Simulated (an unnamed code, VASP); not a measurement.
Ni in VASP and in the unnamed code

```
Ni
1.0
     0.00000    1.73807    1.73807
     1.73807    0.00000    1.73807
     1.73807    1.73807    0.00000
Ni
1
Direct
  0.00000 0.00000 0.00000
```

Alike in both runs: task single point; functional r2SCAN; k mesh 25 × 25 × 25; occupations fermi-dirac, width 0.05 eV; collinear spin.

|  | VASP | unnamed code |
| --- | --- | --- |
| version | VASP 6.6.1 | unnamed code |
| potentials or method | VASP PAW PBE potentials, release 64 (Ni) | plane waves (500 eV) with PAW, scalar-relativistic |
| plane-wave cutoff (eV) | 520 | 500 |
| valence electrons in the cell | 10 | 18 |

VASP gave:

* pressure (GPa): 1.0
* net moment per atom (μB): 0.73
* size of the moment on the site where the two differ most (μB): 0.74

Q: Estimate the unnamed code's values.

A: Pressure (GPa): 0.4; net moment per atom (μB): 0.74; size of the moment on the site where the two differ most (μB): 0.81.

VASP's potentials were made for PBE, not for r2SCAN. Site moments also hang on the region over which each program counts them. The functional is the same, so the differences come from potentials, cutoffs and numerics. VASP's potentials hold 10 valence electrons a cell and the unnamed code's 18, so a difference there can come from the potentials and not from the codes. The unnamed code's warnings: stability check not made.
